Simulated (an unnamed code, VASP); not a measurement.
One calculation of Bi, two programs

```
Bi
1.0
     2.26734    1.30905    3.88173
    -2.26734    1.30905    3.88173
     0.00000   -2.61810    3.88173
Bi
2
Direct
  0.23713 0.23713 0.23713
  0.76287 0.76287 0.76287
```

Alike in both runs: task relaxation of cell and atoms; functional PBEsol; k mesh 12 × 12 × 12; occupations gaussian, width 0.1 eV; no spin polarisation.

```csv
,VASP,unnamed code
version,VASP 6.6.1,unnamed code
potentials or method,"VASP PAW PBE potentials, release 64 (Bi_d)","scalar-relativistic, plane waves, PAW"
plane-wave cutoff (eV),600,420
valence electrons in the cell,30,30
```

|  | VASP | unnamed code | unnamed code less VASP |
| --- | --- | --- | --- |
| gap on the k mesh at the Fermi level, each at its own relaxed structure (eV) | none | none | - |
| relaxed volume (Å³/atom) | 34.40 | 34.41 | +0.013 |
| relaxed length of the cell vector where the two differ most in proportion (Å) | 4.676 | 4.678 | +0.0020 |

VASP's potentials were made for PBE, not for PBEsol. A gap of «none» marks a metal or a gap that the smearing closes.

Neither program's run includes spin-orbit coupling.

How long it took:

|  | VASP | unnamed code |
| --- | --- | --- |
| wall time | not given | 68 s |
| run on | 1 core | 1 thread |
| processor | Intel Xeon 6975P-C (Granite Rapids) | Arm Neoverse V1 |
| launch command | `mpirun -np 1 vasp_std > vasp.out` | `dft run input.yaml --threads 1 --pin off --max-ram 2560MiB --backend cpu --events-out ev --progress --plain --runs-dir out` |

Each time is that of a single run on a host shared with other jobs, which can slow it. The unnamed code's time covers its whole relaxation, of 5 steps. The unnamed code was a development build.
